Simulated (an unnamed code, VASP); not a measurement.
BeS: VASP beside the unnamed code

```
CELL_PARAMETERS angstrom
1.72411 0.99542 2.81551
-1.72411 0.99542 2.81551
0.00000 -1.99084 2.81551
ATOMIC_POSITIONS crystal
Be 0.00000 0.00000 0.00000
S 0.25000 0.25000 0.25000
```

Alike in both runs: functional PBE; k mesh 6 × 6 × 6; occupations gaussian, width 0.1 eV; no spin polarisation.

The unnamed code relaxed the structure, and its values are those at the end. VASP's run is a single point on that final structure, the one shown.

```csv
,VASP,unnamed code
version,VASP 6.6.1,unnamed code
potentials or method,"VASP PAW PBE potentials, release 64 (Be, S), cutoff 520 eV","scalar-relativistic, plane waves, PAW"
valence electrons in the cell,8,8
```

|  | VASP | unnamed code | unnamed code less VASP |
| --- | --- | --- | --- |
| gap on the k mesh at the Fermi level (eV) | 3.15 | 3.14 | -0.001 |
| least direct gap on the mesh (eV) | 5.67 | 5.66 | -0.018 |
| pressure (GPa) | 0.0 | 0.0 | -0.01 |

Cost of the runs:

- unnamed code: 5.9 s of wall time on 1 thread of an Arm Neoverse V2, started by `dft run input.yaml --threads 1 --pin off --max-ram 2048MiB --backend cpu --events-out ev --progress --plain --runs-dir out`.

Each time is that of a single run on a shared host, so it is rough. The unnamed code's time covers its whole relaxation, of 7 steps. The unnamed code was a development build. These times show the scale of the cost.
